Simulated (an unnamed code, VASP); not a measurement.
# KSbF3 in VASP and in the unnamed code

```
K Sb F
1.0
     4.72606    0.00000    0.00000
     0.00000    4.72606    0.00000
     0.00000    0.00000    4.72606
K Sb F
1 1 3
Cartesian
  0.0000 0.0000 0.0000
  2.3630 2.3630 2.3630
  2.3630 2.3630 0.0000
  0.0000 2.3630 2.3630
  2.3630 0.0000 2.3630
```

Alike in both runs: functional PBE; k mesh 6 × 6 × 6; occupations gaussian, width 0.1 eV; no spin polarisation.

The unnamed code relaxed the structure, and its values are those at the end. VASP's run is a single point on that final structure, the one shown.

```csv
,VASP,unnamed code
version,VASP 6.6.1,unnamed code
potentials or method,"VASP PAW PBE potentials, release 64 (K_sv, Sb, F)","scalar-relativistic, plane waves, PAW"
plane-wave cutoff (eV),520,420
valence electrons in the cell,35,45
```

The unnamed code gave:

```
gap on the k mesh at the Fermi level (eV) : none
pressure (GPa)                            : 0.2
```

Q: Which values does VASP return?

A: gap on the k mesh at the Fermi level (eV): none; pressure (GPa): -0.4.

A gap of «none» marks a metal or a gap that the smearing closes. VASP's potentials hold 35 valence electrons a cell and the unnamed code's 45, so a difference there can come from the potentials and not from the codes.

Spin-orbit coupling is off throughout.
